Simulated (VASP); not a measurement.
TePd, 4 atoms in the cell. The typed cell holds 4 atoms: a = 4.152 Å, b = 4.152 Å, c = 5.672 Å, α = 90.00°, β = 90.00°, γ = 120.00°. 

| Property | Result |
| --- | --- |
| Program | VASP 6.6.1 |
| Task | single point |
| Functional | PBEsol |
| Potentials or basis | VASP PAW PBE potentials, release 64 (Te, Pd) |
| Cutoff | 500 eV |
| k mesh | 3 × 3 × 2 |
| Occupations | fermi-dirac, width 0.02 eV |
| Spin | no spin polarisation |
| Dipole correction | no |
| Further INCAR settings | ALGO = Normal; EDIFF = 1e-06; NBANDS = 24 |

Potentials or basis: VASP PAW PBE potentials, release 64 (Te, Pd).

Run with:

```sh
$ cat potpaw_PBE.64/Te/POTCAR potpaw_PBE.64/Pd/POTCAR > POTCAR
$ mpirun -np 1 vasp_std > vasp.out
```

Hardware: 1 thread of AMD EPYC 9R45 (Zen 5) (shared host).

Estimate the wall time of this run.

Wall time 12 s on 1 thread of AMD EPYC 9R45 (Zen 5), with other jobs on the host, peak memory 0.15 GiB. Counts: scf iterations 13, k points 10.
